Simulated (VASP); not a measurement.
# Ca (Pm-3m) in VASP: notebook, part 2 of 2

VASP 6.6.1. The steps go on from the part before.

## Step 4: Relaxation of cell and atoms, LDA, target pressure 20 GPa, at which the enthalpy is minimised

Input file INCAR:

```
ALGO = Normal ; EDIFF = 1E-7
EDIFFG = -0.005 ; ENCUT = 600
IBRION = 2 ; ISIF = 3
ISMEAR = -1 ; LASPH = True
LCHARG = False ; LREAL = False
LWAVE = False ; NELM = 60
NSW = 32 ; PREC = Accurate
PSTRESS = 200.0 ; SIGMA = 0.08
```

Input file KPOINTS:

```
k-points
0
Gamma
  13 13 13
```

Input file POSCAR:

```
Ca
1.0
    2.7686166755      0.0000000000      0.0000000000
    0.0000000000      2.7686166755      0.0000000000
    0.0000000000      0.0000000000      2.7686166755
Ca
1
Direct
    0.0000000000      0.0000000000      0.0000000000
```

Potentials or basis: VASP PAW LDA potentials, release 64 (Ca_sv).

Run with:

```bash
> cat potpaw_LDA.64/Ca_sv/POTCAR > POTCAR
> mpirun -np 1 vasp_std > vasp.out
```

OUTCAR:

```text
EDIFF = 1E-7
   EDIFFG = -0.005
   ENCUT = 600
   IBRION = 2
   ISIF = 3
   ISMEAR = -1
   LASPH = True
   LREAL = False
   NELM = 60
   NSW = 32
   PREC = Accurate
   PSTRESS = 200.0

 ion  position               nearest neighbor table
   1  0.000  0.000  0.000-

  LATTYP: Found a simple cubic cell.
 ALAT       =     2.7686166755

  Lattice vectors:

 A1 = (   2.7686166755,   0.0000000000,   0.0000000000)
 A2 = (   0.0000000000,   2.7686166755,   0.0000000000)
 A3 = (   0.0000000000,   0.0000000000,   2.7686166755)

Analysis of symmetry for initial positions (statically):
=====================================================================
 Subroutine PRICEL returns:
 Original cell was already a primitive cell.

 Routine SETGRP: Setting up the symmetry group for a
 simple cubic supercell.

 Subroutine GETGRP returns: Found 48 space group operations
 (whereof 48 operations were pure point group operations)
 out of a pool of 48 trial point group operations.

The static configuration has the point symmetry O_h .

Analysis of symmetry for dynamics (positions and initial velocities):
=====================================================================
 Subroutine PRICEL returns:
 Original cell was already a primitive cell.

 Routine SETGRP: Setting up the symmetry group for a
 simple cubic supercell.

 Subroutine GETGRP returns: Found 48 space group operations
 (whereof 48 operations were pure point group operations)
 out of a pool of 48 trial point group operations.

The dynamic configuration has the point symmetry O_h .

 Subroutine INISYM returns: Found 48 space group operations
 (whereof 48 operations are pure point group operations),
 and found     1 'primitive' translations

----------------------------------------------------------------------------------------

                                     Primitive cell

  volume of cell :      21.2221

  direct lattice vectors                    reciprocal lattice vectors
     2.768616676  0.000000000  0.000000000     0.361191207  0.000000000  0.000000000
     0.000000000  2.768616676  0.000000000     0.000000000  0.361191207  0.000000000
     0.000000000  0.000000000  2.768616676     0.000000000  0.000000000  0.361191207

  length of vectors
     2.768616676  2.768616676  2.768616676     0.361191207  0.361191207  0.361191207

  position of ions in fractional coordinates (direct lattice)
     0.000000000  0.000000000  0.000000000

  ion indices of the primitive-cell ions
   primitive index   ion index
                 1           1

----------------------------------------------------------------------------------------

 KPOINTS: k-points

Automatic generation of k-mesh.
 Grid dimensions read from file:
 generate k-points for:   13   13   13

 Generating k-lattice:

  Cartesian coordinates                     Fractional coordinates (reciprocal lattice)
     0.027783939  0.000000000  0.000000000     0.076923077  0.000000000  0.000000000
     0.000000000  0.027783939  0.000000000     0.000000000  0.076923077  0.000000000
     0.000000000  0.000000000  0.027783939     0.000000000  0.000000000  0.076923077

  Length of vectors
     0.027783939  0.027783939  0.027783939

  Shift w.r.t. Gamma in fractional coordinates (k-lattice)
[... 39 lines left out ...]
   ions per type =               1
   NGX,Y,Z   is equivalent  to a cutoff of  14.41, 14.41, 14.41 a.u.
   NGXF,Y,Z  is equivalent  to a cutoff of  28.82, 28.82, 28.82 a.u.
 SYSTEM =  unknown system
   PREC   = accura    normal or accurate (medium, high low for compatibility)
   ISTART =      0    job   : 0-new  1-cont  2-samecut
   ICHARG =      2    charge: 1-file 2-atom 10-const
   ISPIN  =      1    spin polarized calculation?
   LNONCOLLINEAR =      F non collinear calculations
   LSORBIT =      F    spin-orbit coupling
   LASPH  =      T    aspherical Exc in radial PAW
   ENCUT  =  600.0 eV  44.10 Ry    6.64 a.u.   5.53  5.53  5.53*2*pi/ulx,y,z
   NELM   =     60;   NELMIN=  2; NELMDL= -5     # of ELM steps
   EDIFF  = 0.1E-06   stopping-criterion for ELM
   LREAL  =      F    real-space projection
   EDIFFG = -.5E-02   stopping-criterion for IOM
   NSW    =     32    number of steps for IOM
   IBRION =      2    ionic relax: 0-MD 1-quasi-New 2-CG
   NFREE  =      1    steps in history (QN), initial steepest desc. (CG)
   ISIF   =      3    stress and relaxation
   ISYM   =      2    0-nonsym 1-usesym 2-fastsym
   POTIM  = 0.5000    time-step for ionic-motion
   TEBEG  =    0.0;   TEEND  =   0.0 temperature during run
   PSTRESS=  200.0 pullay stress
   NELECT =      10.0000    total number of electrons
   NUPDOWN=      -1.0000    fix difference up-down
   EMIN   =  10.00;   EMAX   =-10.00  energy-range for DOS
   EFERMI =   0.00;   METHOD = LEGACY
   ISMEAR =    -1;   SIGMA  =   0.08  broadening in eV -4-tet -1-fermi 0-gaus
   EFERMI_NEDOS =   21; number of points for ismear=-14 and -15
   IALGO  =     38    algorithm
   IMIX   =      4    mixing-type and parameters
     AMIX     =   0.40;   BMIX     =  1.00
     AMIX_MAG =   1.60;   BMIX_MAG =  1.00
  volume/ion in A,a.u.               =      21.22       143.21
  Fermi-wavevector in a.u.,A,eV,Ry     =   1.273929  2.407377 22.080839  1.622896
  Thomas-Fermi vector in A             =   2.406726
   LORBIT       =      0    0 simple, 1 ext, 2 COOP (PROOUT), +10 PAW based schemes
   GGA     = CA    functional components
   LHFCALC =     F    Hartree Fock is set to
   AEXX    =    0.0000 exact exchange contribution
   IVDW    =     0    specifies the selected vdW correction
   LEPSILON=     F    determine dielectric tensor
   LRPA    =     F    only Hartree local field effects (RPA)
 conjugate gradient relaxation of ions
 non-spin polarized calculation
  energy-cutoff  :      600.00
  volume of cell :       21.22
 maximum number of plane-waves:       739
 NGX is ok and might be reduce to    24

--------------------------------------- Ionic step        1  -------------------------------------------

 number of electron      10.0000003 magnetization

 Free energy of the ion-electron system (eV)
  ---------------------------------------------------
  ext. energy  EPLUGINS =         0.00000000
  ---------------------------------------------------
  free energy    TOTEN  =        -1.16211514 eV

  energy without entropy =       -1.15737858  energy(sigma->0) =       -1.15974686

------------------------ aborting loop because EDIFF is reached ----------------------------------------

  FORCE on cell =-STRESS in cart. coord.  units (eV):
  Direction    XX          YY          ZZ          XY          YZ          ZX
  --------------------------------------------------------------------------------------
  -------------------------------------------------------------------------------------
  Total        2.6922824      2.6922824      2.6922824      0.0000000      0.0000000      0.0000000
  in kB      203.2556830    203.2556830    203.2556830      0.0000000      0.0000000      0.0000000
  external PRESSURE =       3.2556830 kB  Pullay stress =     200.0000000 kB
[... 61 lines left out ...]
--------------------------------------- Ionic step        3  -------------------------------------------

 number of electron      10.0000003 magnetization

 Free energy of the ion-electron system (eV)
  ---------------------------------------------------
  ext. energy  EPLUGINS =         0.00000000
  ---------------------------------------------------
  free energy    TOTEN  =        -1.17467444 eV

  energy without entropy =       -1.17009804  energy(sigma->0) =       -1.17238624

 E-fermi :   4.9996     XC(G=0): -10.5174

 val. band max:        4.9826228614   @ k =   0.4615   0.4615   0.4615
 cond. band min:       5.2540883111   @ k =   0.0000   0.0000   0.0000
 fundamental gap:      0.2714654497
 Fermi energy:         4.9995922318

 k-point     1 :       0.0000    0.0000    0.0000
  band No.  band energies     occupation
      1     -35.8746      2.00000
      2     -16.2962      2.00000
      3     -16.2962      2.00000
      4     -16.2962      2.00000
      5       0.7117      2.00000
      6       5.2541      0.07976
      7       5.2541      0.07976
      8      12.0150      0.00000
      9      12.0150      0.00000
[... 265 lines left out ...]
 k-point    24 :       0.3846    0.3077    0.0000
  band No.  band energies     occupation
      1     -35.4651      2.00000
      2     -17.5894      2.00000
      3     -17.2378      2.00000
      4     -16.0564      2.00000
      5       3.8192      2.00000
      6       6.0774      0.00000
      7       8.8321      0.00000
      8       9.8278      0.00000
      9       9.9177      0.00000

 [... further k-points ...]

------------------------ aborting loop because EDIFF is reached ----------------------------------------

  FORCE on cell =-STRESS in cart. coord.  units (eV):
  Direction    XX          YY          ZZ          XY          YZ          ZX
  --------------------------------------------------------------------------------------
  -------------------------------------------------------------------------------------
  Total        2.6620021      2.6620021      2.6620021      0.0000000     -0.0000000     -0.0000000
  in kB      200.0291124    200.0291124    200.0291124      0.0000000     -0.0000000     -0.0000000
  external PRESSURE =       0.0291124 kB  Pullay stress =     200.0000000 kB
[... 20 lines left out ...]
  energy  without entropy=       -1.1700980442  energy(sigma->0) =       -1.17238624

  enthalpy is  TOTEN    =         1.4869402361 eV   P V=        2.6616146781

 reached required accuracy - stopping structural energy minimisation
```

OSZICAR:

```text
N       E                     dE             d eps       ncg     rms          rms(c)
DAV:   1     0.714581010818E+02    0.71458E+02   -0.61580E+03  1512   0.125E+03
DAV:   2    -0.543231841700E-01   -0.71512E+02   -0.70960E+02  1560   0.261E+02
DAV:   3    -0.122514964200E+01   -0.11708E+01   -0.11641E+01  2245   0.361E+01
[... 21 lines left out ...]
DAV:   2    -0.117469300511E+01    0.20843E-03   -0.52150E-04  1809   0.261E-01    0.363E-02
DAV:   3    -0.117466602672E+01    0.26978E-04   -0.19123E-04  2061   0.125E-01    0.940E-03
DAV:   4    -0.117466941211E+01   -0.33854E-05   -0.64211E-06  1926   0.252E-02    0.663E-03
DAV:   5    -0.117467452993E+01   -0.51178E-05   -0.12363E-05  2299   0.150E-02    0.275E-03
DAV:   6    -0.117467444198E+01    0.87946E-07   -0.16908E-07  1591   0.434E-03
   3 F= 0.14869402E+01 E0= 0.14892284E+01  d E =-.102887E-03
```

CONTCAR:

```text
Ca
   1.00000000000000
     2.7729492623340959    0.0000000000000000    0.0000000000000000
     0.0000000000000000    2.7729492623340959    0.0000000000000000
    -0.0000000000000000    0.0000000000000000    2.7729492623340959
  Ca
     1
Direct
     0.0000000000000000    0.0000000000000000    0.0000000000000000

  0.00000000E+00  0.00000000E+00  0.00000000E+00
```

It took 40 s on 1 thread of Intel Xeon 8259CL, shared host; peak memory 0.15 GiB.

What came out:

* Free energy: -1.1747 eV
* Relaxed volume: 21.32 Å³/atom
* Relaxed cell: a = 2.773 Å, b = 2.773 Å, c = 2.773 Å, α = 90.00°, β = 90.00°, γ = 90.00°
* Space group after relaxing (to 0.1 Å): Pm-3m (No. 221)
* Energy change on relaxing (the run minimises the enthalpy): -12.6 meV/atom
* Ionic steps: 3
* Pressure after relaxing: 20.0 GPa

The path:
```
step  energy change (eV)  largest force (eV/Å)  pressure (GPa)  volume (Å³)
   1              0.0000                0.0000           20.33        21.22
   2             -0.0167                0.0000           19.89        21.35
   3             -0.0126                0.0000           20.00        21.32
```

Final structure:
```
CELL_PARAMETERS angstrom
2.77295 0.00000 0.00000
0.00000 2.77295 0.00000
0.00000 0.00000 2.77295
ATOMIC_POSITIONS crystal
Ca 0.00000 0.00000 0.00000
```

Caveat: the cell is relaxed towards a set pressure, so the run minimises the enthalpy, not the energy.

## Step 5: Relaxation of cell and atoms, LDA, target pressure 20 GPa, at which the enthalpy is minimised

This run uses another cell than the first one, of 23.89 Å³/atom.

Input file INCAR:

```
SYSTEM = Ca
PREC = Accurate
ENCUT = 600
EDIFF = 1E-6
ISMEAR = -1
SIGMA = 0.08
LREAL = .FALSE.
LASPH = .TRUE.
NELM = 80
ALGO = Normal
ISIF = 3
LWAVE = .FALSE.
LCHARG = .FALSE.
IBRION = 2
NSW = 60
EDIFFG = -0.005
PSTRESS = 200.0
```

Input file KPOINTS:

```
regular mesh
0
G
  13 13 13
  0 0 0
```

Input file POSCAR:

```
Ca
1.0
    2.8802014311      0.0000000000      0.0000000000
    0.0000000000      2.8802014311      0.0000000000
    0.0000000000      0.0000000000      2.8802014311
Ca
1
Direct
    0.0000000000      0.0000000000      0.0000000000
```

Run with:

```bash
> cat potpaw_LDA.64/Ca_sv/POTCAR > POTCAR
> mpirun -np 1 vasp_std > vasp.out
```

It took 44 s on 1 thread of Intel Xeon 8259CL, shared host; peak memory 0.15 GiB.

The run converged. Its results:

| Property | Result |
| --- | --- |
| Free energy | -1.1748 eV |
| Relaxed volume | 21.32 Å³/atom |
| Relaxed cell | a = 2.773 Å, b = 2.773 Å, c = 2.773 Å, α = 90.00°, β = 90.00°, γ = 90.00° |
| Space group after relaxing (to 0.1 Å) | Pm-3m (No. 221) |
| Energy change on relaxing (the run minimises the enthalpy) | +260.5 meV/atom |
| Ionic steps | 3 |
| Pressure after relaxing | 20.0 GPa |

Step by step:
```tsv
step	energy change (eV)	largest force (eV/Å)	pressure (GPa)	volume (Å³)
1	0.0000	0.0000	12.86	23.89
2	0.3849	0.0000	23.31	20.40
3	0.2605	0.0000	20.01	21.32
```

Final structure:
```
CELL_PARAMETERS angstrom
2.77288 0.00000 0.00000
0.00000 2.77288 0.00000
0.00000 0.00000 2.77288
ATOMIC_POSITIONS crystal
Ca 0.00000 0.00000 0.00000
```

Levels at points of the mesh, in eV from the Fermi level:
| k point | band 1 | band 2 | band 3 | band 4 | band 5 | band 6 | band 7 | band 8 | band 9 |
| --- | --- | --- | --- | --- | --- | --- | --- | --- | --- |
| (0.00, 0.00, 0.00) | -40.87 | -21.30 | -21.30 | -21.30 | -4.29 | 0.25 | 0.25 | 7.02 | 7.02 |

Caveat: the cell is relaxed towards a set pressure, so the run minimises the enthalpy, not the energy.

## Step 6: Overview

```tsv
task	cell	cutoff (eV)	pressure (GPa)
single point	a = 2.769 Å, 1 atom	520	20.3
relaxation of cell and atoms	relaxed to 20 GPa from a = 2.769 Å, 1 atom	600	20.0
relaxation of cell and atoms	relaxed to 20 GPa from a = 2.880 Å, 1 atom	600	20.0
```

Alike in all rows: level LDA; potentials or basis VASP PAW LDA potentials, release 64 (Ca_sv); no spin polarisation; k mesh 13 × 13 × 13; smearing fermi-dirac 0.08 eV.

Caveats: the cell is relaxed towards a set pressure, so the run minimises the enthalpy, not the energy (at least some runs); the cell stands under pressure (at least some runs).

Total energies depend on the potentials used, so only differences within one code and one set of settings carry meaning.
